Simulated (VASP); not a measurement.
# RaSe (F-43m) in VASP: notebook, part 2 of 2

VASP 6.6.1. Earlier steps stand in the parts before.

## 5. Single point, PBEsol (48.90 Å³/atom)

This run uses another cell than the first one, of 48.90 Å³/atom.

INCAR reads:

```
  PREC = Accurate
  ENCUT = 500
  EDIFF = 1E-6
  ISMEAR = 0
  SIGMA = 0.05
  LREAL = False
  LASPH = True
  NELM = 120
  ALGO = Normal
  ISIF = 2
  LWAVE = False
  LCHARG = True
  GGA = PS
  LELF = True
  LVHAR = True
  NBANDS = 15
  GGA_COMPAT = False
```

KPOINTS reads:

```
Automatic mesh
0
Gamma
  6 6 6
```

POSCAR reads:

```
RaSe
1.0
    0.0000000000      3.6569105747      3.6569105747
    3.6569105747      0.0000000000      3.6569105747
    3.6569105747      3.6569105747      0.0000000000
Ra Se
1 1
Direct
    0.0000000000      0.0000000000      0.0000000000
    0.2500000000      0.2500000000      0.2500000000
```

Potentials or basis: VASP PAW PBE potentials, release 64 (Ra_sv, Se).

Started as:

```sh
$ cat potpaw_PBE.64/Ra_sv/POTCAR potpaw_PBE.64/Se/POTCAR > POTCAR
$ mpirun -np 1 vasp_std > vasp.out
```

OUTCAR:

```text
PREC = Accurate
   ENCUT = 500
   EDIFF = 1E-6
   ISMEAR = 0
   LREAL = False
   LASPH = True
   NELM = 120
   ISIF = 2
   GGA = PS

 ion  position               nearest neighbor table
   1  0.000  0.000  0.000-   2 3.17   2 3.17   2 3.17   2 3.17
   2  0.250  0.250  0.250-   1 3.17   1 3.17   1 3.17   1 3.17

  LATTYP: Found a face centered cubic cell.
 ALAT       =     7.3138211494

  Lattice vectors:

 A1 = (   0.0000000000,   3.6569105747,   3.6569105747)
[... 463 lines left out ...]

------------------------ aborting loop because EDIFF is reached ----------------------------------------

  FORCE on cell =-STRESS in cart. coord.  units (eV):
  Direction    XX          YY          ZZ          XY          YZ          ZX
  --------------------------------------------------------------------------------------
  -------------------------------------------------------------------------------------
  Total        0.6659981      0.6659981      0.6659981     -0.0000000      0.0000000      0.0000000
  in kB       10.9096427     10.9096427     10.9096427     -0.0000000      0.0000000      0.0000000
  external PRESSURE =      10.9096427 kB  Pullay stress =       0.0000000 kB

 VOLUME and BASIS-vectors are now :
 -----------------------------------------------------------------------------
  energy-cutoff  :      500.00
  volume of cell :       97.81
      direct lattice vectors                 reciprocal lattice vectors
     0.000000000  3.656910575  3.656910575    -0.136727434  0.136727434  0.136727434
     3.656910575  0.000000000  3.656910575     0.136727434 -0.136727434  0.136727434
     3.656910575  3.656910575  0.000000000     0.136727434  0.136727434 -0.136727434

 POSITION                                       TOTAL-FORCE (eV/Angst)
 -----------------------------------------------------------------------------------
      0.00000      0.00000      0.00000         0.000000      0.000000      0.000000
      1.82846      1.82846      1.82846        -0.000000     -0.000000     -0.000000
 -----------------------------------------------------------------------------------
    total drift:                                0.000000      0.000000      0.000000

  FREE ENERGIE OF THE ION-ELECTRON SYSTEM (eV)
  ---------------------------------------------------
  free  energy   TOTEN  =        -8.6639087171 eV

  energy  without entropy=       -8.6639087171  energy(sigma->0) =       -8.66390872
```

OSZICAR:

```text
N       E                     dE             d eps       ncg     rms          rms(c)
DAV:   1     0.110694516205E+03    0.11069E+03   -0.56180E+03   480   0.845E+02
DAV:   2     0.202994218523E+01   -0.10866E+03   -0.10103E+03   632   0.181E+02
DAV:   3    -0.916461661672E+01   -0.11195E+02   -0.11110E+02   704   0.620E+01
DAV:   4    -0.944646962922E+01   -0.28185E+00   -0.28156E+00   712   0.121E+01
DAV:   5    -0.945629906659E+01   -0.98294E-02   -0.98292E-02   803   0.180E+00    0.117E+01
DAV:   6    -0.872094278206E+01    0.73536E+00   -0.94997E-01   599   0.450E+00    0.648E+00
DAV:   7    -0.865305636014E+01    0.67886E-01   -0.46330E-01   599   0.312E+00    0.417E+00
DAV:   8    -0.865583762615E+01   -0.27813E-02   -0.30219E-02   721   0.108E+00    0.344E+00
DAV:   9    -0.866330799296E+01   -0.74704E-02   -0.27857E-02   501   0.986E-01    0.153E+00
DAV:  10    -0.866280709866E+01    0.50089E-03   -0.34358E-03   641   0.308E-01    0.891E-01
DAV:  11    -0.866362765303E+01   -0.82055E-03   -0.12205E-03   536   0.201E-01    0.200E-01
DAV:  12    -0.866394169433E+01   -0.31404E-03   -0.41144E-04   522   0.104E-01    0.549E-01
DAV:  13    -0.866390833934E+01    0.33355E-04   -0.37227E-04   550   0.116E-01    0.104E-01
DAV:  14    -0.866390453532E+01    0.38040E-05   -0.35283E-05   641   0.424E-02    0.217E-02
DAV:  15    -0.866390647585E+01   -0.19405E-05   -0.34643E-06   591   0.129E-02    0.267E-02
DAV:  16    -0.866390885813E+01   -0.23823E-05   -0.45584E-06   529   0.101E-02    0.112E-02
DAV:  17    -0.866390871706E+01    0.14106E-06   -0.43516E-07   513   0.432E-03
   1 F= -.86639087E+01 E0= -.86639087E+01  d E =-.123500E-10
```

It took 52 s on 1 thread of AMD EPYC 7R43 (Zen 3), shared host; peak memory 0.22 GiB.

What came out:

* Free energy: -8.6639 eV
* Pressure: 1.1 GPa
* Band gap on the k mesh: 1.93 eV (least direct gap 2.71 eV)

Caveat: the PAW data sets were made with another functional, which shifts forces and pressure a little; spin-orbit coupling is left out, which moves the levels of the heavy elements. A k mesh can miss the band edges.

## 6. Single point, PBEsol

This run uses another cell than the first one, of 50.94 Å³/atom.

INCAR reads:

```
SYSTEM = RaSe
  PREC = Accurate
  ENCUT = 500
  EDIFF = 1E-6
  ISMEAR = 0
  SIGMA = 0.05
  LREAL = .FALSE.
  LASPH = .TRUE.
  NELM = 120
  ALGO = Normal
  ISIF = 2
  LWAVE = .FALSE.
  LCHARG = .TRUE.
  GGA = PS
  LELF = .TRUE.
  LVHAR = .TRUE.
  NBANDS = 15
  GGA_COMPAT = .FALSE.
```

KPOINTS reads:

```
Automatic mesh
0
G
  6 6 6
  0 0 0
```

POSCAR reads:

```
RaSe
1.0
    0.0000000000      3.7070114658      3.7070114658
    3.7070114658      0.0000000000      3.7070114658
    3.7070114658      3.7070114658      0.0000000000
Ra Se
1 1
Direct
    0.0000000000      0.0000000000      0.0000000000
    0.2500000000      0.2500000000      0.2500000000
```

Potentials or basis: VASP PAW PBE potentials, release 64 (Ra_sv, Se).

Started as:

```sh
$ cat potpaw_PBE.64/Ra_sv/POTCAR potpaw_PBE.64/Se/POTCAR > POTCAR
$ mpirun -np 1 vasp_std > vasp.out
```

OUTCAR:

```text
SYSTEM = RaSe
   PREC = Accurate
   ENCUT = 500
   EDIFF = 1E-6
   ISMEAR = 0
   LREAL = .FALSE.
   LASPH = .TRUE.
   NELM = 120
   ISIF = 2
   GGA = PS

 ion  position               nearest neighbor table
   1  0.000  0.000  0.000-   2 3.21   2 3.21   2 3.21   2 3.21
   2  0.250  0.250  0.250-   1 3.21   1 3.21   1 3.21   1 3.21

  LATTYP: Found a face centered cubic cell.
 ALAT       =     7.4140229316

  Lattice vectors:

 A1 = (   0.0000000000,   3.7070114658,   3.7070114658)
[... 463 lines left out ...]

------------------------ aborting loop because EDIFF is reached ----------------------------------------

  FORCE on cell =-STRESS in cart. coord.  units (eV):
  Direction    XX          YY          ZZ          XY          YZ          ZX
  --------------------------------------------------------------------------------------
  -------------------------------------------------------------------------------------
  Total        0.0169959      0.0169959      0.0169959      0.0000000      0.0000000      0.0000000
  in kB        0.2672711      0.2672711      0.2672711      0.0000000      0.0000000      0.0000000
  external PRESSURE =       0.2672711 kB  Pullay stress =       0.0000000 kB

 VOLUME and BASIS-vectors are now :
 -----------------------------------------------------------------------------
  energy-cutoff  :      500.00
  volume of cell :      101.88
      direct lattice vectors                 reciprocal lattice vectors
     0.000000000  3.707011466  3.707011466    -0.134879540  0.134879540  0.134879540
     3.707011466  0.000000000  3.707011466     0.134879540 -0.134879540  0.134879540
     3.707011466  3.707011466  0.000000000     0.134879540  0.134879540 -0.134879540

 POSITION                                       TOTAL-FORCE (eV/Angst)
 -----------------------------------------------------------------------------------
      0.00000      0.00000      0.00000        -0.000000     -0.000000     -0.000000
      1.85351      1.85351      1.85351         0.000000      0.000000      0.000000
 -----------------------------------------------------------------------------------
    total drift:                                0.000000      0.000000      0.000000

  FREE ENERGIE OF THE ION-ELECTRON SYSTEM (eV)
  ---------------------------------------------------
  free  energy   TOTEN  =        -8.6779168356 eV

  energy  without entropy=       -8.6779168356  energy(sigma->0) =       -8.67791684
```

Wall time 64 s (1 thread of AMD EPYC 7R43 (Zen 3), shared host); peak memory 0.22 GiB.

Results:

```
Free energy            : -8.6779 eV
Pressure               : 0.0 GPa
Band gap on the k mesh : 1.91 eV (least direct gap 2.61 eV)
```

Levels at points of the mesh, in eV from the valence-band top:
```tsv
k point	band 6	band 7	band 8	band 9	band 10	band 11
(0.00, 0.00, 0.00)	-0.70	-0.70	-0.70	1.91	4.99	4.99
(0.50, 0.00, 0.00)	-0.76	-0.44	-0.44	4.09	4.48	5.05
(0.50, 0.50, 0.00)	-1.28	0.00	0.00	3.23	4.20	6.19
```

Caveat: the PAW data sets were made with another functional, which shifts forces and pressure a little; spin-orbit coupling is left out, which moves the levels of the heavy elements. A k mesh can miss the band edges.

## 7. Summary

| cell | k mesh | gap on the mesh (eV) | pressure (GPa) |
| --- | --- | --- | --- |
| a = 5.639 Å, angles 60.0°, 2 atoms | 4 × 4 × 4 | 1.71 | -3.3 |
| a = 5.683 Å, angles 60.0°, 2 atoms | 4 × 4 × 4 | 1.68 | -3.5 |
| a = 5.207 Å, angles 60.0°, 2 atoms | 6 × 6 × 6 | 1.92 | 0.5 |
| a = 5.172 Å, angles 60.0°, 2 atoms | 6 × 6 × 6 | 1.93 | 1.1 |
| a = 5.243 Å, angles 60.0°, 2 atoms | 6 × 6 × 6 | 1.91 | 0.0 |

Alike in all rows: task single point; level PBEsol; potentials or basis VASP PAW PBE potentials, release 64 (Ra_sv, Se); no spin polarisation; cutoff (eV) 500; smearing gaussian 0.05 eV.

Caveats: the PAW data sets were made with another functional, which shifts forces and pressure a little; spin-orbit coupling is left out, which moves the levels of the heavy elements; the cell stands under tension (at least some runs).

Absolute energies hang on the potentials; compare differences alone.
